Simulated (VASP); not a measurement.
Input of a VASP 6.6.1 run:

The input INCAR:

```
  PREC = Accurate
  ENCUT = 500
  EDIFF = 1E-6
  ISMEAR = 0
  SIGMA = 0.1
  LREAL = F
  LASPH = T
  NELM = 120
  ALGO = Normal
  ISIF = 2
  LWAVE = F
  LCHARG = F
  GGA = CA
  NBANDS = 48
  GGA_COMPAT = F
```

KPOINTS

```
Automatic mesh
0
Gamma
  6 6 6
```

Contents of POSCAR:

```
NbTe4
1.0
    6.4427456593      0.0000000000      0.0000000000
    0.0000000000      6.4427456593      0.0000000000
    0.0000000000      0.0000000000      6.7244899410
Nb Te
2 8
Direct
    0.0000000000      0.0000000000      0.2500000000
    0.0000000000      0.0000000000      0.7500000000
    0.1459780003      0.3261575511      0.0000000000
    0.6738424489      0.1459780003      0.0000000000
    0.8540219997      0.6738424489      0.0000000000
    0.3261575511      0.8540219997      0.0000000000
    0.8540219997      0.3261575511      0.5000000000
    0.3261575511      0.1459780003      0.5000000000
    0.1459780003      0.6738424489      0.5000000000
    0.6738424489      0.8540219997      0.5000000000
```

Potentials or basis: VASP PAW LDA potentials, release 64 (Nb_sv, Te).

The run is started by

```console
$ cat potpaw_LDA.64/Nb_sv/POTCAR potpaw_LDA.64/Te/POTCAR > POTCAR
$ mpirun -np 1 vasp_std > vasp.out
```

Estimate the pressure.

0.1 GPa.

What does it give for the largest force?

0.022 eV/Å.

Forces on the atoms (eV/Å):
```
Nb   0.000  0.000  0.000
Nb   0.000  0.000  0.000
Te   0.022  0.000  0.000
Te   0.000  0.022  0.000
Te  -0.022  0.000  0.000
Te   0.000 -0.022  0.000
Te  -0.022  0.000  0.000
Te   0.000  0.022  0.000
Te   0.022  0.000  0.000
Te   0.000 -0.022  0.000
```

Timing: the LDA single point behind this (10 atoms in its input) needed 12 min of wall time on one MPI rank of virtual AMD Turin. The host was shared with other jobs.
